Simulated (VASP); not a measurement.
# Ge in VASP: single point with PBE+D3(BJ)

Aim: the single point of Ge with PBE+D3(BJ).

Program: VASP 6.6.1. These are calculated values, not measurements. Logs are shortened: lines on timing, memory, paths and dates and some standing lists are left out, and cuts for length are marked.

### 1 The cell of the first run

The cell holds a slab with vacuum, 4 atoms: a = 4.023 Å, b = 4.023 Å, c = 18.869 Å, α = 90.00°, β = 90.00°, γ = 120.00°.

### 2 Single point, PBE+D3(BJ)

INCAR reads:

```
SYSTEM = Ge
PREC = Accurate
ENCUT = 410
EDIFF = 1E-6
ISMEAR = 0
SIGMA = 0.1
LREAL = .False.
LASPH = .True.
NELM = 120
ALGO = Normal
ISIF = 2
LWAVE = .False.
LCHARG = .False.
LDIPOL = .True.
IDIPOL = 3
DIPOL = 0.5 0.5 0.399
GGA = PE
IVDW = 12
NBANDS = 36
GGA_COMPAT = .False.
NELMDL = -8
```

KPOINTS reads:

```
Automatic mesh
0
Gamma
  9 9 1
  0 0 0
```

POSCAR reads:

```
Ge
1.0
    4.0226895311      0.0000000000      0.0000000000
   -2.0113447656      3.4837513255      0.0000000000
    0.0000000000      0.0000000000     18.8685220517
Ge
4
Direct
    0.3333333333      0.6666666667      0.2747571332
    0.6666666667      0.3333333333      0.2384924472
    0.6666666667      0.3333333333      0.5601139306
    0.3333333333      0.6666666667      0.5238492447
```

Potentials or basis: VASP PAW PBE potentials, release 64 (Ge_d).

On the command line:

```
$ cat potpaw_PBE.64/Ge_d/POTCAR > POTCAR
$ mpirun -np 1 vasp_std > vasp.out
```

OUTCAR:

```text
SYSTEM = Ge
   PREC = Accurate
   ENCUT = 410
   EDIFF = 1E-6
   ISMEAR = 0
   LREAL = .False.
   LASPH = .True.
   NELM = 120
   ISIF = 2
   GGA = PE
   IVDW = 12
   NELMDL = -8
 IVDW          = 12

 ion  position               nearest neighbor table
   1  0.333  0.667  0.275-   2 2.42   2 2.42   2 2.42
   2  0.667  0.333  0.238-   1 2.42   1 2.42   1 2.42
   3  0.667  0.333  0.560-   4 2.42   4 2.42   4 2.42
   4  0.333  0.667  0.524-   3 2.42   3 2.42   3 2.42

  LATTYP: Found a hexagonal cell.
 ALAT       =     4.0226895311
 C/A-ratio  =     4.6905240650

  Lattice vectors:

 A1 = (   4.0226895311,   0.0000000000,   0.0000000000)
 A2 = (  -2.0113447656,   3.4837513255,   0.0000000000)
 A3 = (   0.0000000000,   0.0000000000,  18.8685220517)

Analysis of symmetry for initial positions (statically):
=====================================================================
 Subroutine PRICEL returns:
 Original cell was already a primitive cell.

 Routine SETGRP: Setting up the symmetry group for a
 hexagonal supercell.

 Subroutine GETGRP returns: Found 12 space group operations
 (whereof  6 operations were pure point group operations)
 out of a pool of 24 trial point group operations.

The static configuration has the point symmetry C_3v.
 The point group associated with its full space group is D_3h.

Analysis of symmetry for dynamics (positions and initial velocities):
=====================================================================
 Subroutine PRICEL returns:
 Original cell was already a primitive cell.

 Routine SETGRP: Setting up the symmetry group for a
 hexagonal supercell.

 Subroutine GETGRP returns: Found 12 space group operations
 (whereof  6 operations were pure point group operations)
 out of a pool of 24 trial point group operations.

The dynamic configuration has the point symmetry C_3v.
 The point group associated with its full space group is D_3h.

 Subroutine INISYM returns: Found 12 space group operations
 (whereof  6 operations are pure point group operations),
 and found     1 'primitive' translations

----------------------------------------------------------------------------------------

                                     Primitive cell

  volume of cell :     264.4244

[... 83 lines left out ...]
   IBRION =     -1    ionic relax: 0-MD 1-quasi-New 2-CG
   NFREE  =      0    steps in history (QN), initial steepest desc. (CG)
   ISIF   =      2    stress and relaxation
   ISYM   =      2    0-nonsym 1-usesym 2-fastsym
   POTIM  = 0.5000    time-step for ionic-motion
   TEBEG  =    0.0;   TEEND  =   0.0 temperature during run
   PSTRESS=    0.0 pullay stress
   NELECT =      56.0000    total number of electrons
   NUPDOWN=      -1.0000    fix difference up-down
   EMIN   =  10.00;   EMAX   =-10.00  energy-range for DOS
   EFERMI =   0.00;   METHOD = LEGACY
   ISMEAR =     0;   SIGMA  =   0.10  broadening in eV -4-tet -1-fermi 0-gaus
   EFERMI_NEDOS =   21; number of points for ismear=-14 and -15
   IALGO  =     38    algorithm
   IMIX   =      4    mixing-type and parameters
     AMIX     =   0.40;   BMIX     =  1.00
     AMIX_MAG =   1.60;   BMIX_MAG =  1.00
  volume/ion in A,a.u.               =      66.11       446.11
  Fermi-wavevector in a.u.,A,eV,Ry     =   0.975821  1.844035 12.955840  0.952227
  Thomas-Fermi vector in A             =   2.106391
   LORBIT       =      0    0 simple, 1 ext, 2 COOP (PROOUT), +10 PAW based schemes
   GGA     = PE    functional components
   LHFCALC =     F    Hartree Fock is set to
   AEXX    =    0.0000 exact exchange contribution
   IVDW    =    12    specifies the selected vdW correction
   LEPSILON=     F    determine dielectric tensor
   LRPA    =     F    only Hartree local field effects (RPA)
 non-spin polarized calculation
 Gauss-broadening in eV      SIGMA  =   0.10
  energy-cutoff  :      410.00
  volume of cell :      264.42
 maximum number of plane-waves:      5031
 NGX is ok and might be reduce to    28

 dipolmoment           0.000000      0.000000      0.000165 electrons x Angstroem

 number of electron      56.0000065 magnetization

 dipolmoment           0.000000      0.000000     -0.000001 electrons x Angstroem

 Free energy of the ion-electron system (eV)
  ---------------------------------------------------
  ext. energy  EPLUGINS =         0.00000000
  ---------------------------------------------------
  free energy    TOTEN  =       -16.16526130 eV

  energy without entropy =      -16.16347040  energy(sigma->0) =      -16.16436585

 E-fermi :  -1.3353     XC(G=0):  -4.5048

 val. band max:       -1.4023398709   @ k =   0.3333   0.3333   0.0000
 cond. band min:      -1.2682575413   @ k =   0.3333   0.3333   0.0000
 fundamental gap:      0.1340823296
 Fermi energy:        -1.3353116576

 k-point     1 :       0.0000    0.0000    0.0000
  band No.  band energies     occupation
      1     -25.8392      2.00000
      2     -25.8392      2.00000
      3     -25.8391      2.00000
      4     -25.8391      2.00000
      5     -25.7891      2.00000
      6     -25.7891      2.00000
[... 457 lines left out ...]
     35       5.0360      0.00000
     36       5.0760      0.00000

------------------------ aborting loop because EDIFF is reached ----------------------------------------

 vacuum level on the upper side and lower side of the slab       (xc-potential included)        -0.173        -0.172

 Edisp (eV)   -0.72135

 E8    (eV) :    -0.3296

  FORCE on cell =-STRESS in cart. coord.  units (eV):
  Direction    XX          YY          ZZ          XY          YZ          ZX
  --------------------------------------------------------------------------------------
  -------------------------------------------------------------------------------------
  Total      -0.33623    -0.33623    -0.71259     0.00000     0.00000     0.00000
  in kB      -2.03723    -2.03723    -4.31769     0.00000     0.00000     0.00000
  external pressure =       -2.80 kB  Pullay stress =        0.00 kB

 VOLUME and BASIS-vectors are now :
 -----------------------------------------------------------------------------
  energy-cutoff  :      410.00
  volume of cell :      264.42
      direct lattice vectors                 reciprocal lattice vectors
     4.022689531  0.000000000  0.000000000     0.248589903  0.143523447  0.000000000
    -2.011344766  3.483751326  0.000000000     0.000000000  0.287046895  0.000000000
     0.000000000  0.000000000 18.868522052     0.000000000  0.000000000  0.052998322

 POSITION                                       TOTAL-FORCE (eV/Angst)
 -----------------------------------------------------------------------------------
     -0.00000      2.32250      5.18426        -0.000000      0.000000      0.078704
      2.01134      1.16125      4.50000        -0.000000     -0.000000      0.019271
      2.01134      1.16125     10.56852        -0.000000      0.000000     -0.019271
     -0.00000      2.32250      9.88426         0.000000     -0.000000     -0.078704
 -----------------------------------------------------------------------------------
    total drift:                               -0.000000     -0.000000      0.000603

  FREE ENERGIE OF THE ION-ELECTRON SYSTEM (eV)
  ---------------------------------------------------
  free  energy   TOTEN  =       -16.8866101280 eV

  energy  without entropy=      -16.8848192218  energy(sigma->0) =      -16.88571467

 vacuum level on the upper side and lower side of the slab         3.006         3.010
```

Wall time 2.9 min (1 thread of Intel Xeon (Emerald Rapids), shared host); peak memory 0.32 GiB.

What came out:

| Quantity | Value |
| --- | --- |
| Free energy | -16.8866 eV |
| Largest force | 0.079 eV/Å |
| Band gap on the k mesh | 0.13 eV |
| Dispersion energy per atom | -0.180 eV |

Forces on the atoms (eV/Å):
```
Ge   0.000  0.000  0.079
Ge   0.000  0.000  0.019
Ge   0.000  0.000 -0.019
Ge   0.000  0.000 -0.079
```
